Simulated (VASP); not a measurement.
# TiAl2 (P1) in VASP: notebook, part 2 of 2

VASP 6.6.1.

### 3 Single point, PBEsol

INCAR reads:

```
SYSTEM = TiAl2
PREC     = Accurate       ! precision mode
ENCUT    = 520            ! plane-wave cutoff, eV
EDIFF    = 1E-6           ! SCF threshold, eV
ISMEAR   = 0              ! smearing method
SIGMA    = 0.1            ! smearing width, eV
LREAL    = .FALSE.        ! projectors in reciprocal space
LASPH    = .TRUE.         ! aspherical terms in the spheres
NELM     = 60             ! most SCF steps
ALGO     = Normal         ! electronic algorithm
ISIF     = 2              ! what is computed and relaxed
LWAVE    = .FALSE.        ! write WAVECAR
LCHARG   = .FALSE.        ! write CHGCAR
GGA      = PS             ! functional
NBANDS   = 27             ! bands
```

KPOINTS reads:

```
regular mesh
0
G
  2 2 2
  0 0 0
```

POSCAR reads:

```
TiAl2
1.0
    1.9867915778     -5.9691929361      0.0021354797
    2.0411216255      5.9869778689      0.0550771964
    0.0582589234      0.0176473848      4.1238670175
Ti Al
2 4
Direct
    0.6530810729      0.3572978994      0.0026407882
    0.3501598926      0.6465156491      0.0070038384
    0.0092213345      0.0099272757      0.0186379063
    0.8202782781      0.1715917735      0.5079580568
    0.1578646697      0.8280382120      0.5059967050
    0.4933251039      0.4923950543      0.4865820119
```

Potentials or basis: VASP PAW PBE potentials, release 64 (Ti_sv, Al).

Command:

```
$ cat potpaw_PBE.64/Ti_sv/POTCAR potpaw_PBE.64/Al/POTCAR > POTCAR
$ mpirun -np 1 vasp_std > vasp.out
```

OUTCAR:

```text
SYSTEM = TiAl2
   PREC = Accurate
   ENCUT = 520
   EDIFF = 1E-6
   ISMEAR = 0
   LREAL = .FALSE.
   LASPH = .TRUE.
   NELM = 60
   ISIF = 2
   GGA = PS

 ion  position               nearest neighbor table
   1  0.653  0.357  0.003-   3 2.66   6 2.67   3 2.71   6 2.75   5 2.81   5 2.89   5 2.90   4 2.95
                             4 2.95   5 2.96
   2  0.350  0.647  0.007-   6 2.65   3 2.66   3 2.70   6 2.80   4 2.85   4 2.87   4 2.94   4 2.94
                             5 3.03   5 3.05
   3  0.009  0.010  0.019-   2 2.66   1 2.66   2 2.70   1 2.71   6 2.78   6 2.80   5 2.81   6 2.89
                             5 2.91   4 2.92   4 2.96   6 3.07
   4  0.820  0.172  0.508-   5 2.77   5 2.78   2 2.85   2 2.87   6 2.89   3 2.92   6 2.94   2 2.94
                             2 2.94   1 2.95   1 2.95   3 2.96
   5  0.158  0.828  0.506-   4 2.77   4 2.78   6 2.80   1 2.81   3 2.81   6 2.83   1 2.89   1 2.90
                             3 2.91   1 2.96   2 3.03   2 3.05
   6  0.493  0.492  0.487-   2 2.65   1 2.67   1 2.75   3 2.78   3 2.80   2 2.80   5 2.80   5 2.83
                             3 2.89   4 2.89   4 2.94   3 3.07

  LATTYP: Found a triclinic cell.
 ALAT       =     4.0283587685
 B/A-ratio  =     1.5617162337
 C/A-ratio  =     1.0238204959
 COS(alpha) =     0.0007405228
 COS(beta)  =     0.0283439760
 COS(gamma) =     0.3115881111

  Lattice vectors:

 A1 = (  -4.0279132033,  -0.0177849328,  -0.0572126761)
 A2 = (  -1.9867915778,   5.9691929361,  -0.0021354797)
 A3 = (  -0.0582589234,  -0.0176473848,  -4.1238670175)

Analysis of symmetry for initial positions (statically):
=====================================================================
 Subroutine PRICEL returns:
 Original cell was already a primitive cell.

 Routine SETGRP: Setting up the symmetry group for a
 triclinic supercell.

 Subroutine GETGRP returns: Found  1 space group operations
 (whereof  1 operations were pure point group operations)
[... 127 lines left out ...]
     AMIX_MAG =   1.60;   BMIX_MAG =  1.00
  volume/ion in A,a.u.               =      16.55       111.66
  Fermi-wavevector in a.u.,A,eV,Ry     =   1.167422  2.206108 18.543039  1.362875
  Thomas-Fermi vector in A             =   2.303923
   LORBIT       =      0    0 simple, 1 ext, 2 COOP (PROOUT), +10 PAW based schemes
   GGA     = PS    functional components
   LHFCALC =     F    Hartree Fock is set to
   AEXX    =    0.0000 exact exchange contribution
   IVDW    =     0    specifies the selected vdW correction
   LEPSILON=     F    determine dielectric tensor
   LRPA    =     F    only Hartree local field effects (RPA)
 non-spin polarized calculation
 Gauss-broadening in eV      SIGMA  =   0.10
  energy-cutoff  :      520.00
  volume of cell :       99.28
 maximum number of plane-waves:      2690
 NGX is ok and might be reduce to    48
   NGX = 23   NGY = 23   NGZ = 15

 number of electron      36.0000003 magnetization

 Free energy of the ion-electron system (eV)
  ---------------------------------------------------
  ext. energy  EPLUGINS =         0.00000000
  ---------------------------------------------------
  free energy    TOTEN  =       -34.83569121 eV

  energy without entropy =      -34.82546565  energy(sigma->0) =      -34.83057843

 E-fermi :   8.0497     XC(G=0): -10.7724

 val. band max:        7.9855095868   @ k =   0.5000   0.5000   0.5000
 cond. band min:       8.1243920604   @ k =   0.0000   0.0000   0.5000
 fundamental gap:      0.1388824736
 Fermi energy:         8.0496844351

 k-point     1 :       0.0000    0.0000    0.0000
  band No.  band energies     occupation
      1     -48.6097      2.00000
      2     -48.5930      2.00000
      3     -25.0696      2.00000
      4     -25.0438      2.00000
      5     -24.9952      2.00000
      6     -24.9785      2.00000
[... 229 lines left out ...]
     26      10.8630      0.00000
     27      11.2238      0.00000

------------------------ aborting loop because EDIFF is reached ----------------------------------------

  FORCE on cell =-STRESS in cart. coord.  units (eV):
  Direction    XX          YY          ZZ          XY          YZ          ZX
  --------------------------------------------------------------------------------------
  -------------------------------------------------------------------------------------
  Total       -3.2947191     -0.0105042     -5.5711989     -0.3735122     -0.6237208     -0.7563817
  in kB      -53.1723637     -0.1695239    -89.9117063     -6.0279879    -10.0660204    -12.2069893
  external PRESSURE =     -47.7511980 kB  Pullay stress =       0.0000000 kB

 VOLUME and BASIS-vectors are now :
 -----------------------------------------------------------------------------
  energy-cutoff  :      520.00
  volume of cell :       99.28
      direct lattice vectors                 reciprocal lattice vectors
     1.986791578 -5.969192936  0.002135480     0.248686494 -0.084754924 -0.003150563
     2.041121626  5.986977869  0.055077196     0.247957886  0.082529148 -0.003856134
     0.058258923  0.017647385  4.123867018    -0.003440433 -0.001058347  0.242543978

 POSITION                                       TOTAL-FORCE (eV/Angst)
 -----------------------------------------------------------------------------------
      2.02698     -1.75919      0.03196        -0.125093     -0.506518     -0.003931
      2.01572      1.78063      0.06524         0.064297      0.805141     -0.281458
      0.03967      0.00472      0.07743        -0.324597      0.105912     -0.459129
      2.00955     -3.86012      2.10595         0.041418      0.275697     -0.042155
      2.03325      4.02405      2.13261         0.196203     -0.901011     -0.006043
      2.01352      0.01179      2.03477         0.147772      0.220779      0.792716
 -----------------------------------------------------------------------------------
    total drift:                               -0.000083      0.000053      0.000003

  FREE ENERGIE OF THE ION-ELECTRON SYSTEM (eV)
  ---------------------------------------------------
  free  energy   TOTEN  =       -34.8356912148 eV

  energy  without entropy=      -34.8254656505  energy(sigma->0) =      -34.83057843
```

OSZICAR:

```text
N       E                     dE             d eps       ncg     rms          rms(c)
DAV:   1     0.327836585465E+03    0.32784E+03   -0.16461E+04   440   0.132E+03
DAV:   2    -0.878754487569E+00   -0.32872E+03   -0.32085E+03   432   0.394E+02
DAV:   3    -0.359093888684E+02   -0.35031E+02   -0.34400E+02   778   0.107E+02
DAV:   4    -0.390480518631E+02   -0.31387E+01   -0.31023E+01   592   0.273E+01
DAV:   5    -0.392543804820E+02   -0.20633E+00   -0.20624E+00   653   0.580E+00    0.153E+01
DAV:   6    -0.359814421859E+02    0.32729E+01   -0.44950E+01   577   0.427E+01    0.779E+00
DAV:   7    -0.349793080523E+02    0.10021E+01   -0.12156E+01   556   0.229E+01    0.366E+00
DAV:   8    -0.348946040945E+02    0.84704E-01   -0.12647E+00   573   0.835E+00    0.211E+00
DAV:   9    -0.348575253273E+02    0.37079E-01   -0.48630E-01   621   0.429E+00    0.136E+00
DAV:  10    -0.348363776447E+02    0.21148E-01   -0.19940E-01   559   0.302E+00    0.332E-01
DAV:  11    -0.348358447790E+02    0.53287E-03   -0.77105E-03   605   0.628E-01    0.131E-01
DAV:  12    -0.348356961309E+02    0.14865E-03   -0.25444E-03   592   0.307E-01    0.694E-02
DAV:  13    -0.348356946325E+02    0.14984E-05   -0.15423E-04   653   0.932E-02    0.137E-02
DAV:  14    -0.348356913070E+02    0.33255E-05   -0.17900E-05   584   0.269E-02    0.486E-03
DAV:  15    -0.348356912148E+02    0.92180E-07   -0.82914E-07   319   0.970E-03
   1 F= -.34835691E+02 E0= -.34830578E+02  d E =-.102256E-01
```

stdout:

```text
POSCAR found type information on POSCAR TiAl
 POSCAR found :  2 types and       6 ions
 scaLAPACK will be used
 -----------------------------------------------------------------------------
|                                                                             |
|                                                                             |
|     You enforced a specific xc type in the INCAR file but a different       |
|     I HOPE YOU KNOW WHAT YOU ARE DOING!                                     |
|                                                                             |
 -----------------------------------------------------------------------------

 LDA part: xc-table for (Slater+PW92), standard interpolation
 POSCAR, INCAR and KPOINTS ok, starting setup
 FFT: planning ... GRIDC
 FFT: planning ... GRID_SOFT
 FFT: planning ... GRID
 WAVECAR not read
 entering main loop
```

It took 22 s on 1 thread of AMD EPYC 9R45 (Zen 5), shared host; peak memory 0.21 GiB.

Results:

```yaml
Free_energy: -34.8357 eV
Pressure: -4.8 GPa
Largest_force: 0.922 eV/Å
Band_gap_on_the_k_mesh: zero (bands 18 and 19 overlap by 0.77 eV)
```

Forces on the atoms (eV/Å):
```
Ti  -0.125 -0.507 -0.004
Ti   0.064  0.805 -0.281
Al  -0.325  0.106 -0.459
Al   0.041  0.276 -0.042
Al   0.196 -0.901 -0.006
Al   0.148  0.221  0.793
```

Levels at points of the mesh, in eV from the Fermi level:
| k point | band 14 | band 15 | band 16 | band 17 | band 18 | band 19 | band 20 | band 21 | band 22 | band 23 |
| --- | --- | --- | --- | --- | --- | --- | --- | --- | --- | --- |
| (0.00, 0.00, 0.00) | -1.87 | -1.67 | -0.81 | -0.69 | -0.46 | 0.34 | 0.57 | 0.71 | 0.81 | 1.55 |
| (0.50, 0.00, 0.00) | -1.91 | -1.78 | -1.31 | -0.94 | -0.56 | 0.69 | 0.90 | 1.11 | 1.25 | 1.86 |
| (0.00, 0.50, 0.00) | -2.00 | -1.80 | -1.29 | -0.95 | -0.60 | 0.74 | 0.92 | 1.17 | 1.23 | 1.85 |
| (0.50, 0.50, 0.00) | -1.96 | -1.82 | -1.16 | -0.69 | -0.55 | 0.13 | 0.94 | 1.11 | 1.16 | 1.43 |
| (0.00, 0.00, 0.50) | -2.29 | -1.45 | -1.14 | -0.58 | 0.07 | 0.18 | 0.76 | 1.05 | 1.11 | 1.19 |
| (0.50, 0.00, 0.50) | -3.51 | -2.42 | -1.72 | -1.19 | -1.06 | -0.39 | 0.92 | 1.03 | 1.21 | 1.29 |
| (0.00, 0.50, 0.50) | -3.46 | -2.37 | -1.73 | -1.25 | -1.15 | -0.40 | 0.91 | 1.03 | 1.26 | 1.28 |
| (0.50, 0.50, 0.50) | -1.89 | -1.75 | -1.04 | -0.06 | 0.37 | 0.68 | 1.04 | 1.08 | 1.52 | 1.55 |

Caveat: the k points lie up to 0.82 Å⁻¹ apart, too coarse for converged energies and pressures of a metal; the PAW data sets were made with another functional, which shifts forces and pressure a little.

### 4 Single point, PBEsol

INCAR reads:

```
SYSTEM = TiAl2
PREC = Accurate ; ENCUT = 520
EDIFF = 1E-6 ; ISMEAR = 0
SIGMA = 0.1 ; LREAL = .FALSE.
LASPH = .TRUE. ; NELM = 60
ALGO = Normal ; ISIF = 2
LWAVE = .FALSE. ; LCHARG = .FALSE.
GGA = PS ; NBANDS = 27
```

KPOINTS reads:

```
Automatic mesh
0
G
  4 4 2
  0 0 0
```

POSCAR is that of step 3.

Potentials or basis: VASP PAW PBE potentials, release 64 (Ti_sv, Al).

Command:

```
$ cat potpaw_PBE.64/Ti_sv/POTCAR potpaw_PBE.64/Al/POTCAR > POTCAR
$ mpirun -np 1 vasp_std > vasp.out
```

OUTCAR:

```text
SYSTEM = TiAl2
   PREC = Accurate
   ENCUT = 520
   EDIFF = 1E-6
   ISMEAR = 0
   LREAL = .FALSE.
   LASPH = .TRUE.
   NELM = 60
   ISIF = 2
   GGA = PS

 ion  position               nearest neighbor table
   1  0.653  0.357  0.003-   3 2.66   6 2.67   3 2.71   6 2.75   5 2.81   5 2.89   5 2.90   4 2.95
                             4 2.95   5 2.96
   2  0.350  0.647  0.007-   6 2.65   3 2.66   3 2.70   6 2.80   4 2.85   4 2.87   4 2.94   4 2.94
                             5 3.03   5 3.05
   3  0.009  0.010  0.019-   2 2.66   1 2.66   2 2.70   1 2.71   6 2.78   6 2.80   5 2.81   6 2.89
                             5 2.91   4 2.92   4 2.96   6 3.07
   4  0.820  0.172  0.508-   5 2.77   5 2.78   2 2.85   2 2.87   6 2.89   3 2.92   6 2.94   2 2.94
                             2 2.94   1 2.95   1 2.95   3 2.96
   5  0.158  0.828  0.506-   4 2.77   4 2.78   6 2.80   1 2.81   3 2.81   6 2.83   1 2.89   1 2.90
                             3 2.91   1 2.96   2 3.03   2 3.05
   6  0.493  0.492  0.487-   2 2.65   1 2.67   1 2.75   3 2.78   3 2.80   2 2.80   5 2.80   5 2.83
                             3 2.89   4 2.89   4 2.94   3 3.07

  LATTYP: Found a triclinic cell.
 ALAT       =     4.0283587685
 B/A-ratio  =     1.5617162337
 C/A-ratio  =     1.0238204959
 COS(alpha) =     0.0007405228
 COS(beta)  =     0.0283439760
 COS(gamma) =     0.3115881111

  Lattice vectors:

 A1 = (  -4.0279132033,  -0.0177849328,  -0.0572126761)
 A2 = (  -1.9867915778,   5.9691929361,  -0.0021354797)
 A3 = (  -0.0582589234,  -0.0176473848,  -4.1238670175)

Analysis of symmetry for initial positions (statically):
=====================================================================
 Subroutine PRICEL returns:
 Original cell was already a primitive cell.

 Routine SETGRP: Setting up the symmetry group for a
 triclinic supercell.

 Subroutine GETGRP returns: Found  1 space group operations
 (whereof  1 operations were pure point group operations)
[... 139 lines left out ...]
     AMIX_MAG =   1.60;   BMIX_MAG =  1.00
  volume/ion in A,a.u.               =      16.55       111.66
  Fermi-wavevector in a.u.,A,eV,Ry     =   1.167422  2.206108 18.543039  1.362875
  Thomas-Fermi vector in A             =   2.303923
   LORBIT       =      0    0 simple, 1 ext, 2 COOP (PROOUT), +10 PAW based schemes
   GGA     = PS    functional components
   LHFCALC =     F    Hartree Fock is set to
   AEXX    =    0.0000 exact exchange contribution
   IVDW    =     0    specifies the selected vdW correction
   LEPSILON=     F    determine dielectric tensor
   LRPA    =     F    only Hartree local field effects (RPA)
 non-spin polarized calculation
 Gauss-broadening in eV      SIGMA  =   0.10
  energy-cutoff  :      520.00
  volume of cell :       99.28
 maximum number of plane-waves:      2691
 NGX is ok and might be reduce to    48
   NGX = 23   NGY = 23   NGZ = 15

 number of electron      36.0000003 magnetization

 Free energy of the ion-electron system (eV)
  ---------------------------------------------------
  ext. energy  EPLUGINS =         0.00000000
  ---------------------------------------------------
  free energy    TOTEN  =       -35.08864325 eV

  energy without entropy =      -35.07057443  energy(sigma->0) =      -35.07960884

 E-fermi :   7.8899     XC(G=0): -10.7728

 val. band max:        7.8824852833   @ k =   0.5000   0.2500   0.0000
 cond. band min:       7.8921223239   @ k =   0.2500   0.5000   0.0000
 fundamental gap:      0.0096370407
 Fermi energy:         7.8899227317

 k-point     1 :       0.0000    0.0000    0.0000
  band No.  band energies     occupation
      1     -48.5961      2.00000
      2     -48.5777      2.00000
      3     -25.0258      2.00000
      4     -25.0044      2.00000
      5     -24.9894      2.00000
      6     -24.9871      2.00000
[... 589 lines left out ...]
     26      10.8790      0.00000
     27      11.2148      0.00000

------------------------ aborting loop because EDIFF is reached ----------------------------------------

  FORCE on cell =-STRESS in cart. coord.  units (eV):
  Direction    XX          YY          ZZ          XY          YZ          ZX
  --------------------------------------------------------------------------------------
  -------------------------------------------------------------------------------------
  Total       -4.0004496     -1.4432295     -3.7285412     -0.2958204     -0.5505991     -0.9615446
  in kB      -64.5619117    -23.2917956    -60.1736727     -4.7741461     -8.8859331    -15.5180442
  external PRESSURE =     -49.3424600 kB  Pullay stress =       0.0000000 kB

 VOLUME and BASIS-vectors are now :
 -----------------------------------------------------------------------------
  energy-cutoff  :      520.00
  volume of cell :       99.28
      direct lattice vectors                 reciprocal lattice vectors
     1.986791578 -5.969192936  0.002135480     0.248686494 -0.084754924 -0.003150563
     2.041121626  5.986977869  0.055077196     0.247957886  0.082529148 -0.003856134
     0.058258923  0.017647385  4.123867018    -0.003440433 -0.001058347  0.242543978

 POSITION                                       TOTAL-FORCE (eV/Angst)
 -----------------------------------------------------------------------------------
      2.02698     -1.75919      0.03196        -0.140433     -0.960787     -0.050223
      2.01572      1.78063      0.06524         0.101477      1.244752     -0.270514
      0.03967      0.00472      0.07743        -0.332265      0.095121     -0.423040
      2.00955     -3.86012      2.10595         0.042732      0.175963     -0.066196
      2.03325      4.02405      2.13261         0.185015     -0.775862     -0.006568
      2.01352      0.01179      2.03477         0.143474      0.220813      0.816541
 -----------------------------------------------------------------------------------
    total drift:                               -0.000140      0.000181      0.000114

  FREE ENERGIE OF THE ION-ELECTRON SYSTEM (eV)
  ---------------------------------------------------
  free  energy   TOTEN  =       -35.0886432522 eV

  energy  without entropy=      -35.0705744286  energy(sigma->0) =      -35.07960884
```

OSZICAR:

```text
N       E                     dE             d eps       ncg     rms          rms(c)
DAV:   1     0.323310217003E+03    0.32331E+03   -0.16309E+04  1088   0.132E+03
DAV:   2    -0.166762587028E+01   -0.32498E+03   -0.31641E+03  1086   0.394E+02
DAV:   3    -0.361281500116E+02   -0.34461E+02   -0.33803E+02  1956   0.107E+02
DAV:   4    -0.392495085083E+02   -0.31214E+01   -0.30985E+01  1480   0.278E+01
DAV:   5    -0.394415855726E+02   -0.19208E+00   -0.19198E+00  1652   0.587E+00    0.153E+01
DAV:   6    -0.362941163176E+02    0.31475E+01   -0.42584E+01  1441   0.428E+01    0.800E+00
DAV:   7    -0.352303848344E+02    0.10637E+01   -0.11954E+01  1383   0.232E+01    0.368E+00
DAV:   8    -0.351801777891E+02    0.50207E-01   -0.13023E+00  1434   0.807E+00    0.258E+00
DAV:   9    -0.351114171921E+02    0.68761E-01   -0.63849E-01  1499   0.475E+00    0.137E+00
DAV:  10    -0.350884706897E+02    0.22947E-01   -0.17910E-01  1404   0.303E+00    0.322E-01
DAV:  11    -0.350892539005E+02   -0.78321E-03   -0.73751E-03  1482   0.624E-01    0.190E-01
DAV:  12    -0.350886137037E+02    0.64020E-03   -0.33944E-03  1400   0.399E-01    0.649E-02
DAV:  13    -0.350886456094E+02   -0.31906E-04   -0.18032E-04  1578   0.920E-02    0.175E-02
DAV:  14    -0.350886439496E+02    0.16598E-05   -0.21179E-05  1430   0.397E-02    0.580E-03
DAV:  15    -0.350886432522E+02    0.69737E-06   -0.10245E-06   777   0.109E-02
   1 F= -.35088643E+02 E0= -.35079609E+02  d E =-.180688E-01
```

stdout:

```text
POSCAR found type information on POSCAR TiAl
 POSCAR found :  2 types and       6 ions
 scaLAPACK will be used
 -----------------------------------------------------------------------------
|                                                                             |
|                                                                             |
|     You enforced a specific xc type in the INCAR file but a different       |
|     I HOPE YOU KNOW WHAT YOU ARE DOING!                                     |
|                                                                             |
 -----------------------------------------------------------------------------

 LDA part: xc-table for (Slater+PW92), standard interpolation
 POSCAR, INCAR and KPOINTS ok, starting setup
 FFT: planning ... GRIDC
 FFT: planning ... GRID_SOFT
 FFT: planning ... GRID
 WAVECAR not read
 entering main loop
```

Wall time 48 s (1 thread of AMD EPYC 9R45 (Zen 5), shared host); peak memory 0.23 GiB.

What came out:

```
Free energy            : -35.0886 eV
Pressure               : -4.9 GPa
Largest force          : 1.278 eV/Å
Band gap on the k mesh : zero (bands 18 and 19 overlap by 0.78 eV)
```

Forces in eV/Å, atoms in the order of the input:
```
Ti  -0.140 -0.961 -0.050
Ti   0.101  1.245 -0.271
Al  -0.332  0.095 -0.423
Al   0.043  0.176 -0.066
Al   0.185 -0.776 -0.007
Al   0.143  0.221  0.817
```

Caveat: the k points lie up to 0.76 Å⁻¹ apart, too coarse for converged energies and pressures of a metal; the PAW data sets were made with another functional, which shifts forces and pressure a little.

### 5 Overview

| k mesh | gap on the mesh (eV) | pressure (GPa) | largest force (eV/Å) |
| --- | --- | --- | --- |
| 1 × 1 × 1 | - | -3.8 | 2.07 |
| 2 × 2 × 2 | none | -4.8 | 0.92 |
| 4 × 4 × 2 | none | -4.9 | 1.28 |

Alike in all rows: task single point; level PBEsol; potentials or basis VASP PAW PBE potentials, release 64 (Ti_sv, Al); no spin polarisation; cell as given; cutoff (eV) 520; smearing gaussian 0.1 eV.

Caveats: all runs use coarse meshes; the PAW data sets were made with another functional, which shifts forces and pressure a little.

Absolute energies hang on the potentials; compare differences alone.

The gap in the log of VASP goes by the Fermi energy; the results here count the filled bands.